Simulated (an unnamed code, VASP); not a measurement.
**Two plane-wave programs on Mg**

```
Mg
1.0
    15.00000    0.00000    0.00000
     0.00000   15.50000    0.00000
     0.00000    0.00000   16.00000
Mg
1
Direct
  0.50000 0.50000 0.50000
```

Alike in both runs: task single point; functional PBEsol; k mesh 1 × 1 × 1; occupations gaussian, width 0.005 eV; no spin polarisation.

|  | VASP | unnamed code |
| --- | --- | --- |
| version | VASP 6.6.1 | unnamed code |
| potentials or method | VASP PAW PBE potentials, release 64 (Mg) | scalar-relativistic, plane waves, PAW |
| plane-wave cutoff (eV) | 520 | 420 |
| valence electrons in the cell | 2 | 10 |

```tsv
	VASP	unnamed code	unnamed code less VASP
gap on the k mesh at the Fermi level (eV)	3.37	3.38	+0.002
```

VASP's potentials were made for PBE, not for PBEsol. With one functional, cell and mesh, what is left measures potentials, basis and numerics. VASP's potentials hold 2 valence electrons a cell and the unnamed code's 10, so a difference there can come from the potentials and not from the codes.
